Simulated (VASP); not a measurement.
# FrCl (Pm-3m) in VASP: notebook

FrCl is run at these levels: PBE; tasks: single point.

Everything below comes from runs of VASP 6.6.1. Logs are shortened: lines on timing, memory, paths and dates and some standing lists are left out, and cuts for length are marked.

### Step 1. The cell of the first run

It takes space group Pm-3m (No. 221, cubic). The conventional cell has a = 4.293 Å, b = 4.293 Å, c = 4.293 Å, α = 90.00°, β = 90.00°, γ = 90.00°. Within 4.9 Å of Fr (site symmetry m-3m) lie 8 Cl at 3.72 Å and 6 Fr at 4.29 Å. Within 4.9 Å of Cl (site symmetry m-3m) lie 8 Fr at 3.72 Å and 6 Cl at 4.29 Å.

### Step 2. Single point, PBE (39.56 Å³/atom)

INCAR

```
SYSTEM = FrCl
  PREC = Accurate
  ENCUT = 500
  EDIFF = 1E-6
  ISMEAR = 0
  SIGMA = 0.05
  LREAL = .False.
  LASPH = .True.
  NELM = 120
  ALGO = Normal
  ISIF = 2
  LWAVE = .False.
  LCHARG = .False.
  GGA = PE
  NBANDS = 15
  GGA_COMPAT = .False.
```

KPOINTS

```
regular mesh
0
Gamma
  4 4 4
  0 0 0
```

POSCAR

```
FrCl
1.0
    4.2930525425      0.0000000000      0.0000000000
    0.0000000000      4.2930525425      0.0000000000
    0.0000000000      0.0000000000      4.2930525425
Fr Cl
1 1
Direct
    0.0000000000      0.0000000000      0.0000000000
    0.5000000000      0.5000000000      0.5000000000
```

Potentials or basis: VASP PAW PBE potentials, release 64 (Fr_sv, Cl).

Run with:

```console
> cat potpaw_PBE.64/Fr_sv/POTCAR potpaw_PBE.64/Cl/POTCAR > POTCAR
> mpirun -np 1 vasp_std > vasp.out
```

OUTCAR:

```text
SYSTEM = FrCl
   PREC = Accurate
   ENCUT = 500
   EDIFF = 1E-6
   ISMEAR = 0
   LREAL = .False.
   LASPH = .True.
   NELM = 120
   ISIF = 2
   GGA = PE

 ion  position               nearest neighbor table
   1  0.000  0.000  0.000-
   2  0.500  0.500  0.500-

  LATTYP: Found a simple cubic cell.
 ALAT       =     4.2930525425

  Lattice vectors:

 A1 = (   4.2930525425,   0.0000000000,   0.0000000000)
 A2 = (   0.0000000000,   4.2930525425,   0.0000000000)
 A3 = (   0.0000000000,   0.0000000000,   4.2930525425)

Analysis of symmetry for initial positions (statically):
=====================================================================
 Subroutine PRICEL returns:
 Original cell was already a primitive cell.

 Routine SETGRP: Setting up the symmetry group for a
 simple cubic supercell.

 Subroutine GETGRP returns: Found 48 space group operations
 (whereof 48 operations were pure point group operations)
 out of a pool of 48 trial point group operations.

The static configuration has the point symmetry O_h .

Analysis of symmetry for dynamics (positions and initial velocities):
=====================================================================
 Subroutine PRICEL returns:
 Original cell was already a primitive cell.

 Routine SETGRP: Setting up the symmetry group for a
 simple cubic supercell.

 Subroutine GETGRP returns: Found 48 space group operations
 (whereof 48 operations were pure point group operations)
 out of a pool of 48 trial point group operations.

The dynamic configuration has the point symmetry O_h .

 Subroutine INISYM returns: Found 48 space group operations
 (whereof 48 operations are pure point group operations),
 and found     1 'primitive' translations

----------------------------------------------------------------------------------------

                                     Primitive cell

  volume of cell :      79.1222

  direct lattice vectors                    reciprocal lattice vectors
     4.293052542  0.000000000  0.000000000     0.232934489  0.000000000  0.000000000
     0.000000000  4.293052542  0.000000000     0.000000000  0.232934489  0.000000000
     0.000000000  0.000000000  4.293052542     0.000000000  0.000000000  0.232934489

  length of vectors
     4.293052542  4.293052542  4.293052542     0.232934489  0.232934489  0.232934489

  position of ions in fractional coordinates (direct lattice)
     0.000000000  0.000000000  0.000000000
     0.500000000  0.500000000  0.500000000

[... 66 lines left out ...]
   NFREE  =      0    steps in history (QN), initial steepest desc. (CG)
   ISIF   =      2    stress and relaxation
   ISYM   =      2    0-nonsym 1-usesym 2-fastsym
   POTIM  = 0.5000    time-step for ionic-motion
   TEBEG  =    0.0;   TEEND  =   0.0 temperature during run
   PSTRESS=    0.0 pullay stress
   NELECT =      16.0000    total number of electrons
   NUPDOWN=      -1.0000    fix difference up-down
   EMIN   =  10.00;   EMAX   =-10.00  energy-range for DOS
[... 5 lines left out ...]
     AMIX     =   0.40;   BMIX     =  1.00
     AMIX_MAG =   1.60;   BMIX_MAG =  1.00
  volume/ion in A,a.u.               =      39.56       266.97
  Fermi-wavevector in a.u.,A,eV,Ry     =   0.960908  1.815853 12.562869  0.923345
  Thomas-Fermi vector in A             =   2.090234
   LORBIT       =      0    0 simple, 1 ext, 2 COOP (PROOUT), +10 PAW based schemes
   GGA     = PE    functional components
   LHFCALC =     F    Hartree Fock is set to
   AEXX    =    0.0000 exact exchange contribution
   IVDW    =     0    specifies the selected vdW correction
   LEPSILON=     F    determine dielectric tensor
   LRPA    =     F    only Hartree local field effects (RPA)
 non-spin polarized calculation
 Gauss-broadening in eV      SIGMA  =   0.05
  energy-cutoff  :      500.00
  volume of cell :       79.12
 maximum number of plane-waves:      2040
 NGX is ok and might be reduce to    32
   NGX = 15   NGY = 15   NGZ = 15

 number of electron      16.0000001 magnetization

 Free energy of the ion-electron system (eV)
  ---------------------------------------------------
  ext. energy  EPLUGINS =         0.00000000
  ---------------------------------------------------
  free energy    TOTEN  =        -6.27666612 eV

  energy without entropy =       -6.27666612  energy(sigma->0) =       -6.27666612

 E-fermi :  -0.1386     XC(G=0):  -8.0008

 val. band max:       -0.3903749794   @ k =   0.0000   0.0000   0.0000
 cond. band min:       3.9502807244   @ k =   0.0000   0.0000   0.0000
 fundamental gap:      4.3406557038
 Fermi energy:        -0.1386022594

 k-point     1 :       0.0000    0.0000    0.0000
  band No.  band energies     occupation
      1     -21.8355      2.00000
      2     -12.4961      2.00000
      3      -5.3263      2.00000
      4      -5.3263      2.00000
      5      -5.3263      2.00000
      6      -0.3904      2.00000
      7      -0.3904      2.00000
      8      -0.3904      2.00000
      9       3.9503      0.00000
     10       5.1369      0.00000
     11       5.1369      0.00000
     12       9.9557      0.00000
     13       9.9557      0.00000
     14       9.9557      0.00000
[... 149 lines left out ...]
      2     -12.3632      2.00000
      3      -5.8880      2.00000
      4      -5.8880      2.00000
      5      -5.8880      2.00000
      6      -1.3138      2.00000
      7      -1.3138      2.00000
      8      -1.3138      2.00000
      9       7.9128      0.00000
     10       7.9128      0.00000
     11       7.9128      0.00000
     12      10.0217      0.00000
     13      10.0217      0.00000
     14      10.0217      0.00000
     15      12.1350      0.00000

------------------------ aborting loop because EDIFF is reached ----------------------------------------

  FORCE on cell =-STRESS in cart. coord.  units (eV):
  Direction    XX          YY          ZZ          XY          YZ          ZX
  --------------------------------------------------------------------------------------
  -------------------------------------------------------------------------------------
  Total       -0.0139850     -0.0139850     -0.0139850      0.0000000      0.0000000      0.0000000
  in kB       -0.2831868     -0.2831868     -0.2831868      0.0000000      0.0000000      0.0000000
  external PRESSURE =      -0.2831868 kB  Pullay stress =       0.0000000 kB

 VOLUME and BASIS-vectors are now :
 -----------------------------------------------------------------------------
  energy-cutoff  :      500.00
  volume of cell :       79.12
      direct lattice vectors                 reciprocal lattice vectors
     4.293052542  0.000000000  0.000000000     0.232934489  0.000000000  0.000000000
     0.000000000  4.293052542  0.000000000     0.000000000  0.232934489  0.000000000
     0.000000000  0.000000000  4.293052542     0.000000000  0.000000000  0.232934489

 POSITION                                       TOTAL-FORCE (eV/Angst)
 -----------------------------------------------------------------------------------
      0.00000      0.00000      0.00000         0.000000      0.000000      0.000000
      2.14653      2.14653      2.14653         0.000000      0.000000      0.000000
 -----------------------------------------------------------------------------------
    total drift:                                0.000000      0.000000     -0.000000

  FREE ENERGIE OF THE ION-ELECTRON SYSTEM (eV)
  ---------------------------------------------------
  free  energy   TOTEN  =        -6.2766661168 eV

  energy  without entropy=       -6.2766661168  energy(sigma->0) =       -6.27666612
```

OSZICAR:

```text
N       E                     dE             d eps       ncg     rms          rms(c)
DAV:   1     0.100216208408E+03    0.10022E+03   -0.59997E+03   300   0.868E+02
DAV:   2     0.198720146625E+01   -0.98229E+02   -0.90030E+02   424   0.164E+02
DAV:   3    -0.660914089501E+01   -0.85963E+01   -0.85270E+01   419   0.553E+01
DAV:   4    -0.676432167203E+01   -0.15518E+00   -0.15512E+00   512   0.760E+00
DAV:   5    -0.676711796105E+01   -0.27963E-02   -0.27962E-02   442   0.698E-01    0.299E+00
DAV:   6    -0.632885098462E+01    0.43827E+00   -0.50505E-01   342   0.405E+00    0.177E+00
DAV:   7    -0.627555557384E+01    0.53295E-01   -0.18543E-01   398   0.220E+00    0.138E+00
DAV:   8    -0.627551806153E+01    0.37512E-04   -0.18353E-02   378   0.758E-01    0.414E-01
DAV:   9    -0.627623640275E+01   -0.71834E-03   -0.30518E-03   398   0.407E-01    0.152E-01
DAV:  10    -0.627655220607E+01   -0.31580E-03   -0.50414E-04   472   0.124E-01    0.764E-02
DAV:  11    -0.627666404128E+01   -0.11184E-03   -0.14138E-04   377   0.869E-02    0.416E-02
DAV:  12    -0.627666589948E+01   -0.18582E-05   -0.43175E-06   525   0.128E-02    0.124E-02
DAV:  13    -0.627666611676E+01   -0.21728E-06   -0.81484E-07   325   0.659E-03
   1 F= -.62766661E+01 E0= -.62766661E+01  d E =-.128662E-13
```

Run time: 14 s. Hardware: 1 thread of Intel Xeon 8259CL, shared host; peak memory 0.18 GiB.

Results:

* Free energy: -6.2767 eV
* Pressure: 0.0 GPa
* Band gap on the k mesh: 4.34 eV

Caveat: spin-orbit coupling is left out, which moves the levels of the heavy elements.

### Step 3. Single point, PBE (40.88 Å³/atom)

This run uses another cell than the first one, of 40.88 Å³/atom.

INCAR

```
  ALGO = Normal
  EDIFF = 1E-6
  ENCUT = 500
  GGA = PE
  GGA_COMPAT = False
  ISIF = 2
  ISMEAR = 0
  LASPH = True
  LCHARG = False
  LREAL = False
  LWAVE = False
  NBANDS = 15
  NELM = 120
  PREC = Accurate
  SIGMA = 0.05
```

KPOINTS

```
k-points
0
Gamma
  4 4 4
```

POSCAR

```
FrCl
1.0
    4.3401045282      0.0000000000      0.0000000000
    0.0000000000      4.3401045282      0.0000000000
    0.0000000000      0.0000000000      4.3401045282
Fr Cl
1 1
Direct
    0.0000000000      0.0000000000      0.0000000000
    0.5000000000      0.5000000000      0.5000000000
```

Potentials or basis: VASP PAW PBE potentials, release 64 (Fr_sv, Cl).

Run with:

```console
> cat potpaw_PBE.64/Fr_sv/POTCAR potpaw_PBE.64/Cl/POTCAR > POTCAR
> mpirun -np 1 vasp_std > vasp.out
```

It took 16 s on 1 thread of Intel Xeon 8259CL, shared host; peak memory 0.19 GiB.

Results (log left out):

```yaml
Free_energy: -6.2733 eV
Pressure: -0.4 GPa
Band_gap_on_the_k_mesh: 4.23 eV
```

Levels at points of the mesh, in eV from the valence-band top:
| k point | band 5 | band 6 | band 7 | band 8 | band 9 | band 10 | band 11 | band 12 |
| --- | --- | --- | --- | --- | --- | --- | --- | --- |
| (0.00, 0.00, 0.00) | -5.01 | 0.00 | 0.00 | 0.00 | 4.23 | 5.54 | 5.54 | 10.22 |
| (0.50, 0.00, 0.00) | -4.87 | -1.00 | -0.20 | -0.20 | 6.50 | 6.72 | 8.49 | 8.63 |
| (0.50, 0.50, 0.00) | -4.79 | -0.30 | -0.30 | -0.08 | 5.65 | 5.95 | 8.10 | 8.10 |
| (0.50, 0.50, 0.50) | -5.53 | -0.85 | -0.85 | -0.85 | 8.16 | 8.16 | 8.16 | 10.22 |

Caveat: spin-orbit coupling is left out, which moves the levels of the heavy elements.

### Step 4. Single point, PBE (43.03 Å³/atom)

This run uses another cell than the first one, of 43.03 Å³/atom.

INCAR

```
PREC = Accurate
ENCUT = 500
EDIFF = 1E-6
ISMEAR = 0
SIGMA = 0.05
LREAL = False
LASPH = True
NELM = 120
ALGO = Normal
ISIF = 2
LWAVE = False
LCHARG = False
GGA = PE
NBANDS = 15
GGA_COMPAT = False
```

KPOINTS

```
Automatic mesh
0
Gamma
  4 4 4
```

POSCAR

```
FrCl
1.0
    4.4149486247      0.0000000000      0.0000000000
    0.0000000000      4.4149486247      0.0000000000
    0.0000000000      0.0000000000      4.4149486247
Fr Cl
1 1
Direct
    0.0000000000      0.0000000000      0.0000000000
    0.5000000000      0.5000000000      0.5000000000
```

Run with:

```console
> cat potpaw_PBE.64/Fr_sv/POTCAR potpaw_PBE.64/Cl/POTCAR > POTCAR
> mpirun -np 1 vasp_std > vasp.out
```

Wall time 17 s (1 thread of Intel Xeon 8259CL, shared host); peak memory 0.19 GiB.

It converged, with:

```
Free energy            : -6.2549 eV
Pressure               : -1.0 GPa
Band gap on the k mesh : 4.07 eV
```

Levels at points of the mesh, in eV from the valence-band top:
```tsv
k point	band 6	band 7	band 8	band 9	band 10	band 11
(0.00, 0.00, 0.00)	0.00	0.00	0.00	4.07	5.55	5.55
(0.50, 0.00, 0.00)	-0.91	-0.16	-0.16	6.45	6.48	8.17
(0.50, 0.50, 0.00)	-0.29	-0.29	-0.05	5.57	5.89	8.01
(0.50, 0.50, 0.50)	-0.75	-0.75	-0.75	7.95	7.95	7.95
```

Caveat: spin-orbit coupling is left out, which moves the levels of the heavy elements.

### Step 5. Single point, PBE (45.29 Å³/atom)

This run uses another cell than the first one, of 45.29 Å³/atom.

INCAR

```
SYSTEM = FrCl
ALGO     = Normal         ! electronic algorithm
EDIFF    = 1E-6           ! SCF threshold, eV
ENCUT    = 500            ! plane-wave cutoff, eV
GGA      = PE             ! functional
GGA_COMPAT= .FALSE.      
ISIF     = 2              ! what is computed and relaxed
ISMEAR   = 0              ! smearing method
LASPH    = .TRUE.         ! aspherical terms in the spheres
LCHARG   = .FALSE.        ! write CHGCAR
LREAL    = .FALSE.        ! projectors in reciprocal space
LWAVE    = .FALSE.        ! write WAVECAR
NBANDS   = 15             ! bands
NELM     = 120            ! most SCF steps
PREC     = Accurate       ! precision mode
SIGMA    = 0.05           ! smearing width, eV
```

KPOINTS

```
k-points
0
G
  4 4 4
  0 0 0
```

POSCAR

```
FrCl
1.0
    4.4910833903      0.0000000000      0.0000000000
    0.0000000000      4.4910833903      0.0000000000
    0.0000000000      0.0000000000      4.4910833903
Fr Cl
1 1
Direct
    0.0000000000      0.0000000000      0.0000000000
    0.5000000000      0.5000000000      0.5000000000
```

Potentials or basis: VASP PAW PBE potentials, release 64 (Fr_sv, Cl).

Run with:

```console
> cat potpaw_PBE.64/Fr_sv/POTCAR potpaw_PBE.64/Cl/POTCAR > POTCAR
> mpirun -np 1 vasp_std > vasp.out
```

OUTCAR:

```text
SYSTEM = FrCl
   EDIFF = 1E-6
   ENCUT = 500
   GGA = PE
   ISIF = 2
   ISMEAR = 0
   LASPH = .TRUE.
   LREAL = .FALSE.
   NELM = 120
   PREC = Accurate

 ion  position               nearest neighbor table
   1  0.000  0.000  0.000-
   2  0.500  0.500  0.500-

  LATTYP: Found a simple cubic cell.
 ALAT       =     4.4910833903

  Lattice vectors:

 A1 = (   4.4910833903,   0.0000000000,   0.0000000000)
[... 348 lines left out ...]
     15      10.8356      0.00000

------------------------ aborting loop because EDIFF is reached ----------------------------------------

  FORCE on cell =-STRESS in cart. coord.  units (eV):
  Direction    XX          YY          ZZ          XY          YZ          ZX
  --------------------------------------------------------------------------------------
  -------------------------------------------------------------------------------------
  Total       -0.7616804     -0.7616804     -0.7616804      0.0000000     -0.0000000     -0.0000000
  in kB      -13.4719350    -13.4719350    -13.4719350      0.0000000     -0.0000000     -0.0000000
  external PRESSURE =     -13.4719350 kB  Pullay stress =       0.0000000 kB

 VOLUME and BASIS-vectors are now :
 -----------------------------------------------------------------------------
  energy-cutoff  :      500.00
  volume of cell :       90.58
      direct lattice vectors                 reciprocal lattice vectors
     4.491083390  0.000000000  0.000000000     0.222663423  0.000000000  0.000000000
     0.000000000  4.491083390  0.000000000     0.000000000  0.222663423  0.000000000
     0.000000000  0.000000000  4.491083390     0.000000000  0.000000000  0.222663423

 POSITION                                       TOTAL-FORCE (eV/Angst)
 -----------------------------------------------------------------------------------
      0.00000      0.00000      0.00000         0.000000      0.000000      0.000000
      2.24554      2.24554      2.24554         0.000000      0.000000      0.000000
 -----------------------------------------------------------------------------------
    total drift:                                0.000000      0.000000      0.000000

  FREE ENERGIE OF THE ION-ELECTRON SYSTEM (eV)
  ---------------------------------------------------
  free  energy   TOTEN  =        -6.2226813793 eV

  energy  without entropy=       -6.2226813793  energy(sigma->0) =       -6.22268138
```

stdout:

```text
POSCAR found type information on POSCAR FrCl
 POSCAR found :  2 types and       2 ions
 scaLAPACK will be used
 LDA part: xc-table for (Slater+PW92), standard interpolation
 POSCAR, INCAR and KPOINTS ok, starting setup
 FFT: planning ... GRIDC
 FFT: planning ... GRID_SOFT
 FFT: planning ... GRID
 WAVECAR not read
 entering main loop
```

It took 22 s on 1 thread of Intel Xeon 8259CL, shared host; peak memory 0.21 GiB.

What came out:

```
Free energy            : -6.2227 eV
Pressure               : -1.3 GPa
Band gap on the k mesh : 3.91 eV
```

Caveat: spin-orbit coupling is left out, which moves the levels of the heavy elements.

### Step 6. The runs side by side

| cell | gap on the mesh (eV) | pressure (GPa) |
| --- | --- | --- |
| a = 4.293 Å, 2 atoms | 4.34 | 0.0 |
| a = 4.340 Å, 2 atoms | 4.23 | -0.4 |
| a = 4.415 Å, 2 atoms | 4.07 | -1.0 |
| a = 4.491 Å, 2 atoms | 3.91 | -1.3 |

Alike in all rows: task single point; level PBE; potentials or basis VASP PAW PBE potentials, release 64 (Fr_sv, Cl); no spin polarisation; k mesh 4 × 4 × 4; cutoff (eV) 500; smearing gaussian 0.05 eV.

Caveats: spin-orbit coupling is left out, which moves the levels of the heavy elements.

Absolute energies hang on the potentials; compare differences alone.
